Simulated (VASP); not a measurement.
# PaSb (P-6m2) in VASP: single point with PBEsol

Aim: the single point of PaSb with PBEsol.

Program: VASP 6.6.1. These are calculated values, not measurements. Logs are shortened: lines on timing, memory, paths and dates and some standing lists are left out, and cuts for length are marked.

**1. The cell of the first run**

The structure is hexagonal, space group P-6m2 (No. 187). The conventional cell has a = 3.868 Å, b = 3.868 Å, c = 4.243 Å, α = 90.00°, β = 90.00°, γ = 120.00°. Pa (site symmetry -6m2) has 6 Sb at 3.08 Å and 8 Pa at 3.87 to 4.24 Å within 4.3 Å. Within 4.3 Å of Sb (site symmetry -6m2) lie 6 Pa at 3.08 Å and 8 Sb at 3.87 to 4.24 Å.

**2. Single point, PBEsol, collinear spin**

Contents of POSCAR:

```
PaSb
1.0
    3.8677851966      0.0000000000      0.0000000000
   -1.9338925983      3.3496002366      0.0000000000
    0.0000000000      0.0000000000      4.2427029720
Pa Sb
1 1
Direct
    0.0000000000      0.0000000000      0.0000000000
    0.6666666667      0.3333333333      0.5000000000
```

Contents of INCAR.step1:

```
  PREC = Accurate
  ENCUT = 520
  EDIFF = 1E-6
  ISMEAR = 0
  SIGMA = 0.05
  LREAL = F
  LASPH = T
  NELM = 150
  ALGO = Normal
  ISIF = 2
  LWAVE = F
  LCHARG = T
  ISPIN = 2
  MAGMOM = 0.24 0
  LMAXMIX = 6
  GGA = PS
  NBANDS = 20
```

Contents of KPOINTS.step1:

```
regular mesh
0
Gamma
  10 10 8
```

Contents of INCAR.step2:

```
  PREC = Accurate
  ENCUT = 520
  EDIFF = 1E-6
  ISMEAR = -5
  SIGMA = 0.05
  LREAL = F
  LASPH = T
  NELM = 150
  ALGO = Normal
  ISIF = 2
  LWAVE = F
  LCHARG = F
  ISPIN = 2
  MAGMOM = 0.24 0
  LORBIT = 11
  LMAXMIX = 6
  GGA = PS
  NBANDS = 20
  NEDOS = 1001
  ICHARG = 11
```

Contents of KPOINTS.step2:

```
regular mesh
0
Gamma
  15 15 12
```

Potentials or basis: VASP PAW PBE potentials, release 64 (Pa, Sb).

Run with:

```sh
cat potpaw_PBE.64/Pa/POTCAR potpaw_PBE.64/Sb/POTCAR > POTCAR
cp INCAR.step1 INCAR
cp KPOINTS.step1 KPOINTS
mpirun -np 1 vasp_std > vasp.out
cp INCAR.step2 INCAR
cp KPOINTS.step2 KPOINTS
mpirun -np 1 vasp_std > vasp.out
```

OUTCAR:

```text
PREC = Accurate
   ENCUT = 520
   EDIFF = 1E-6
   ISMEAR = -5
   LREAL = F
   LASPH = T
   NELM = 150
   ISIF = 2
   ISPIN = 2
   LORBIT = 11
   GGA = PS
   ICHARG = 11

 ion  position               nearest neighbor table
   1  0.000  0.000  0.000-   2 3.08   2 3.08   2 3.08   2 3.08   2 3.08   2 3.08
   2  0.667  0.333  0.500-   1 3.08   1 3.08   1 3.08   1 3.08   1 3.08   1 3.08

  LATTYP: Found a hexagonal cell.
 ALAT       =     3.8677851966
 C/A-ratio  =     1.0969334532

  Lattice vectors:

 A1 = (   3.8677851966,   0.0000000000,   0.0000000000)
 A2 = (  -1.9338925983,   3.3496002366,   0.0000000000)
 A3 = (   0.0000000000,   0.0000000000,   4.2427029720)

Analysis of symmetry for initial positions (statically):
=====================================================================
 Subroutine PRICEL returns:
 Original cell was already a primitive cell.

 Routine SETGRP: Setting up the symmetry group for a
 hexagonal supercell.

 Subroutine GETGRP returns: Found 12 space group operations
 (whereof 12 operations were pure point group operations)
 out of a pool of 24 trial point group operations.

The static configuration has the point symmetry D_3h.

Analysis of symmetry for dynamics (positions and initial velocities):
=====================================================================
 Subroutine PRICEL returns:
 Original cell was already a primitive cell.

 Routine SETGRP: Setting up the symmetry group for a
 hexagonal supercell.

 Subroutine GETGRP returns: Found 12 space group operations
 (whereof 12 operations were pure point group operations)
 out of a pool of 24 trial point group operations.

The dynamic configuration has the point symmetry D_3h.

Analysis of structural, dynamic, and magnetic symmetry:
=====================================================================
 Subroutine PRICEL returns:
 Original cell was already a primitive cell.

 Routine SETGRP: Setting up the symmetry group for a
 hexagonal supercell.

 Subroutine GETGRP returns: Found 12 space group operations
 (whereof 12 operations were pure point group operations)
 out of a pool of 24 trial point group operations.

The overall configuration has the point symmetry D_3h.

 Subroutine INISYM returns: Found 12 space group operations
 (whereof 12 operations are pure point group operations),
 and found     1 'primitive' translations

----------------------------------------------------------------------------------------

                                     Primitive cell

  volume of cell :      54.9665

  direct lattice vectors                    reciprocal lattice vectors
     3.867785197  0.000000000  0.000000000     0.258545899  0.149271544  0.000000000
    -1.933892598  3.349600237  0.000000000     0.000000000  0.298543089  0.000000000
     0.000000000  0.000000000  4.242702972     0.000000000  0.000000000  0.235698800

  length of vectors
     3.867785197  3.867785197  4.242702972     0.298543089  0.298543089  0.235698800

  position of ions in fractional coordinates (direct lattice)
     0.000000000  0.000000000  0.000000000
     0.666666667  0.333333333  0.500000000

  ion indices of the primitive-cell ions
   primitive index   ion index
                 1           1
                 2           2

----------------------------------------------------------------------------------------

 KPOINTS: regular mesh

Automatic generation of k-mesh.
 Grid dimensions read from file:
 generate k-points for:   15   15   12

 Generating k-lattice:

  Cartesian coordinates                     Fractional coordinates (reciprocal lattice)
     0.017236393  0.009951436  0.000000000     0.066666667  0.000000000  0.000000000
     0.000000000  0.019902873  0.000000000     0.000000000  0.066666667  0.000000000
     0.000000000  0.000000000  0.019641567     0.000000000  0.000000000  0.083333333

  Length of vectors
     0.019902873  0.019902873  0.019641567

  Shift w.r.t. Gamma in fractional coordinates (k-lattice)
     0.000000000  0.000000000  0.000000000

 TETIRR: Found   2748 inequivalent tetrahedra from    16200

 Subroutine IBZKPT returns following result:
 ===========================================

 Found    189 irreducible k-points:

 Following reciprocal coordinates:
            Coordinates               Weight
  0.000000  0.000000  0.000000      1.000000
  0.066667  0.000000  0.000000      6.000000
  0.133333  0.000000  0.000000      6.000000
  0.200000  0.000000  0.000000      6.000000
  0.266667  0.000000  0.000000      6.000000
  0.333333  0.000000  0.000000      6.000000
[... 16 lines left out ...]
  0.333333  0.200000  0.000000     12.000000
  0.400000  0.200000  0.000000      6.000000
 [... further k-points ...]
   k-points           NKPTS =    189   k-points in BZ     NKDIM =    189   number of bands    NBANDS=     20
   number of dos      NEDOS =   1001   number of ions     NIONS =      2
   total plane-waves  NPLWV =  28800
   dimension x,y,z NGX =    30 NGY =   30 NGZ =   32
   dimension x,y,z NGXF=    60 NGYF=   60 NGZF=   64
   ions per type =               1   1
   NGX,Y,Z   is equivalent  to a cutoff of  12.89, 12.89, 12.54 a.u.
   NGXF,Y,Z  is equivalent  to a cutoff of  25.79, 25.79, 25.08 a.u.
 SYSTEM =  unknown system
   PREC   = accura    normal or accurate (medium, high low for compatibility)
   ISTART =      0    job   : 0-new  1-cont  2-samecut
   ICHARG =     11    charge: 1-file 2-atom 10-const
   ISPIN  =      2    spin polarized calculation?
   LNONCOLLINEAR =      F non collinear calculations
   LSORBIT =      F    spin-orbit coupling
   LASPH  =      T    aspherical Exc in radial PAW
   ENCUT  =  520.0 eV  38.22 Ry    6.18 a.u.   7.19  7.19  7.89*2*pi/ulx,y,z
   NELM   =    150;   NELMIN=  2; NELMDL=  0     # of ELM steps
   EDIFF  = 0.1E-05   stopping-criterion for ELM
   LREAL  =      F    real-space projection
   EDIFFG = 0.1E-04   stopping-criterion for IOM
   NSW    =      0    number of steps for IOM
   IBRION =     -1    ionic relax: 0-MD 1-quasi-New 2-CG
   NFREE  =      0    steps in history (QN), initial steepest desc. (CG)
   ISIF   =      2    stress and relaxation
   ISYM   =      2    0-nonsym 1-usesym 2-fastsym
   POTIM  = 0.5000    time-step for ionic-motion
   TEBEG  =    0.0;   TEEND  =   0.0 temperature during run
   PSTRESS=    0.0 pullay stress
   NELECT =      18.0000    total number of electrons
   NUPDOWN=      -1.0000    fix difference up-down
   EMIN   =  10.00;   EMAX   =-10.00  energy-range for DOS
   EFERMI =   0.00;   METHOD = LEGACY
   ISMEAR =    -5;   SIGMA  =   0.05  broadening in eV -4-tet -1-fermi 0-gaus
   EFERMI_NEDOS =   21; number of points for ismear=-14 and -15
   IALGO  =     38    algorithm
   IMIX   =      4    mixing-type and parameters
     AMIX     =   0.40;   BMIX     =  1.00
     AMIX_MAG =   1.60;   BMIX_MAG =  1.00
  volume/ion in A,a.u.               =      27.48       185.47
  Fermi-wavevector in a.u.,A,eV,Ry     =   1.128408  2.132383 17.324376  1.273306
  Thomas-Fermi vector in A             =   2.265098
   LORBIT       =     11    0 simple, 1 ext, 2 COOP (PROOUT), +10 PAW based schemes
   GGA     = PS    functional components
   LHFCALC =     F    Hartree Fock is set to
   AEXX    =    0.0000 exact exchange contribution
   IVDW    =     0    specifies the selected vdW correction
   LEPSILON=     F    determine dielectric tensor
   LRPA    =     F    only Hartree local field effects (RPA)
 spin polarized calculation
 Fermi weights with tetrahedron method with Bloechl corrections
  energy-cutoff  :      520.00
  volume of cell :       54.97
 maximum number of plane-waves:      1506
 NGX is ok and might be reduce to    30

 number of electron      17.9999999 magnetization       0.2204207

 Free energy of the ion-electron system (eV)
  ---------------------------------------------------
  ext. energy  EPLUGINS =         0.00000000
  ---------------------------------------------------
  free energy    TOTEN  =       -15.29701192 eV

  energy without entropy =      -15.29701192  energy(sigma->0) =      -15.29701192

 E-fermi :   9.7304     XC(G=0): -10.9591

 val. band max:        9.7759436180   @ k =   0.3333   0.3333   0.0000
 cond. band min:       9.6793050638   @ k =   0.2667   0.2667   0.0833
 fundamental gap:     -0.0966385542
 Fermi energy:         9.7304495580

 spin component 1

 k-point     1 :       0.0000    0.0000    0.0000
  band No.  band energies     occupation
      1     -32.7981      1.00000
      2      -9.2347      1.00000
      3      -8.7835      1.00000
      4      -8.7835      1.00000
      5      -0.9856      1.00000
      6       7.7491      1.00000
[... 12 lines left out ...]
     19      14.5547      0.00000
     20      15.0074      0.00000

 k-point     2 :       0.0667    0.0000    0.0000
  band No.  band energies     occupation
      1     -32.7963      1.00000
      2      -9.2273      1.00000
      3      -8.8285      1.00000
      4      -8.7927      1.00000
      5      -0.9079      1.00000
      6       7.8245      1.00000
[... 12 lines left out ...]
     19      14.1834      0.00000
     20      14.9532      0.00000
[... 465 lines left out ...]
      3      -9.1709      1.00000
      4      -9.0519      1.00000
      5       1.2870      1.00000
      6       5.5489      1.00000
[... 12 lines left out ...]
     19      14.8790      0.00000
     20      17.3246      0.00000

 k-point    24 :       0.4000    0.2000    0.0000
  band No.  band energies     occupation
      1     -32.7525      1.00000
      2      -9.5932      1.00000
      3      -9.1912      1.00000
      4      -9.0457      1.00000
      5       1.4006      1.00000
      6       5.4467      1.00000
[... 12 lines left out ...]
     19      14.4492      0.00000
     20      17.4299      0.00000

 [... further k-points ...]

 spin component 2

 k-point     1 :       0.0000    0.0000    0.0000
  band No.  band energies     occupation
      1     -32.6953      1.00000
      2      -9.1514      1.00000
      3      -8.7027      1.00000
      4      -8.7027      1.00000
      5      -0.9746      1.00000
      6       7.8236      1.00000
[... 12 lines left out ...]
     19      14.6147      0.00000
     20      15.0475      0.00000

 k-point     2 :       0.0667    0.0000    0.0000
  band No.  band energies     occupation
      1     -32.6935      1.00000
      2      -9.1439      1.00000
      3      -8.7479      1.00000
      4      -8.7119      1.00000
      5      -0.8968      1.00000
      6       7.8976      1.00000
[... 12 lines left out ...]
     19      14.2374      0.00000
     20      14.9991      0.00000
[... 465 lines left out ...]
      3      -9.0911      1.00000
      4      -8.9669      1.00000
      5       1.2952      1.00000
      6       5.5736      1.00000
[... 12 lines left out ...]
     19      14.9476      0.00000
     20      17.3579      0.00000

 k-point    24 :       0.4000    0.2000    0.0000
  band No.  band energies     occupation
      1     -32.6496      1.00000
      2      -9.5153      1.00000
      3      -9.1115      1.00000
      4      -8.9605      1.00000
      5       1.4085      1.00000
      6       5.4711      1.00000
[... 12 lines left out ...]
     19      14.5182      0.00000
     20      17.4685      0.00000

 [... further k-points ...]

------------------------ aborting loop because EDIFF is reached ----------------------------------------

  FORCE on cell =-STRESS in cart. coord.  units (eV):
  Direction    XX          YY          ZZ          XY          YZ          ZX
  --------------------------------------------------------------------------------------
  -------------------------------------------------------------------------------------
  Total       -0.2131367     -0.2131367     -0.1619071      0.0000000     -0.0000000     -0.0000000
  in kB       -6.2125649     -6.2125649     -4.7193099      0.0000000     -0.0000000     -0.0000000
  external PRESSURE =      -5.7148132 kB  Pullay stress =       0.0000000 kB

 VOLUME and BASIS-vectors are now :
 -----------------------------------------------------------------------------
  energy-cutoff  :      520.00
  volume of cell :       54.97
      direct lattice vectors                 reciprocal lattice vectors
     3.867785197  0.000000000  0.000000000     0.258545899  0.149271544  0.000000000
    -1.933892598  3.349600237  0.000000000     0.000000000  0.298543089  0.000000000
     0.000000000  0.000000000  4.242702972     0.000000000  0.000000000  0.235698800

 POSITION                                       TOTAL-FORCE (eV/Angst)
 -----------------------------------------------------------------------------------
      0.00000      0.00000      0.00000         0.000000      0.000000      0.000000
      1.93389      1.11653      2.12135        -0.000000     -0.000000      0.000000
 -----------------------------------------------------------------------------------
    total drift:                                0.000009     -0.000005      0.000000

  FREE ENERGIE OF THE ION-ELECTRON SYSTEM (eV)
  ---------------------------------------------------
  free  energy   TOTEN  =       -15.2970119216 eV

  energy  without entropy=      -15.2970119216  energy(sigma->0) =      -15.29701192

 total charge

# of ion       s       p       d       f       tot
--------------------------------------------------
    1        2.167   5.886   1.344   1.172  10.569
    2        1.127   1.420   0.041   0.000   2.588
--------------------------------------------------
tot          3.294   7.306   1.385   1.172  13.156

 magnetization (x)

# of ion       s       p       d       f       tot
--------------------------------------------------
    1        0.003   0.005   0.016   0.160   0.184
    2       -0.001  -0.004   0.001   0.000  -0.003
--------------------------------------------------
tot          0.003   0.001   0.018   0.160   0.181
```

It took 3.2 min on 1 thread of Intel Xeon 6975P-C (Granite Rapids), shared host; peak memory 0.46 GiB.

Results:

- Net moment: 0.22 μB per cell
- Site moments: Pa +0.18; Sb -0.00 μB
- Valence electrons inside the program's atomic spheres: Pa 10.57; Sb 2.59

Levels at points of the mesh, in eV from the Fermi level:
Spin up:
| k point | band 5 | band 6 | band 7 | band 8 | band 9 | band 10 | band 11 | band 12 | band 13 | band 14 |
| --- | --- | --- | --- | --- | --- | --- | --- | --- | --- | --- |
| (0.00, 0.00, 0.00) | -10.72 | -1.98 | -1.15 | -0.99 | -0.99 | -0.26 | 0.39 | 0.39 | 0.53 | 0.53 |
| (0.00, 0.00, 0.50) | -8.64 | -5.38 | -0.92 | -0.92 | -0.17 | 0.11 | 0.76 | 0.76 | 0.90 | 0.90 |
Spin down:
```tsv
k point	band 7	band 8	band 9	band 10	band 11	band 12
(0.00, 0.00, 0.00)	-1.11	-0.95	-0.95	-0.14	0.47	0.47
(0.00, 0.00, 0.50)	-0.88	-0.88	-0.05	0.19	0.87	0.87
```

Caveat: a moment this small can come from the mesh or the smearing; the PAW data sets were made with another functional, which shifts forces and pressure a little; spin-orbit coupling is left out, which moves the levels of the heavy elements.
